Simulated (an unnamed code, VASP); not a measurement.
# GaN in VASP and in the unnamed code

```
Ga N
1.0
    -3.15158    0.00000    0.00000
     0.00000    0.00000   -5.13825
     0.00000   -5.45869    0.00000
Ga N
4 4
Direct
  0.50000 0.00839 0.17710
  0.00000 0.00013 0.65623
  0.00000 0.50013 0.34377
  0.50000 0.50839 0.82290
  0.50000 0.60467 0.16816
  0.00000 0.60850 0.66514
  0.00000 0.10850 0.33486
  0.50000 0.10467 0.83184
```

Change from the starting cell: mode 11 frozen in at -0.061 Å and mode 13 at +0.091 Å (largest displacements).

Alike in both runs: task single point; functional LDA; k mesh 8 × 6 × 6; occupations gaussian, width 0.05 eV; no spin polarisation.

|  | VASP | unnamed code |
| --- | --- | --- |
| version | VASP 6.6.1 | unnamed code |
| potentials or method | VASP PAW LDA potentials, release 64 (Ga_d, N), cutoff 520 eV | scalar-relativistic, plane waves, PAW |
| valence electrons in the cell | 72 | 72 |

```tsv
	VASP	unnamed code	unnamed code less VASP
gap on the k mesh at the Fermi level (eV)	2.00	2.00	-0.009
least direct gap on the mesh (eV)	2.00	2.00	-0.009
pressure (GPa)	3.2	1.9	-1.25
traceless stress, the component that is largest in VASP (GPa)	-7.29	-6.92	+0.370
rms of the force components (eV/Å)	0.942	0.925	-0.0163
```

LDA's correlation is that of Perdew and Zunger in VASP and of Perdew and Wang (1992) in the unnamed code. Atom by atom the forces differ by 0.017 eV/Å (rms over components).

How long it took:

- unnamed code: 13 s of wall time on 4 threads of an Arm Neoverse V1, started by `dft run input.yaml --threads 4 --pin off --max-ram 8192MiB --backend cpu --events-out ev --progress --plain --runs-dir out`.

Each time is that of a single run on a shared host, so it is rough. A run may also have computed things that aren't shown. The unnamed code was a development build.
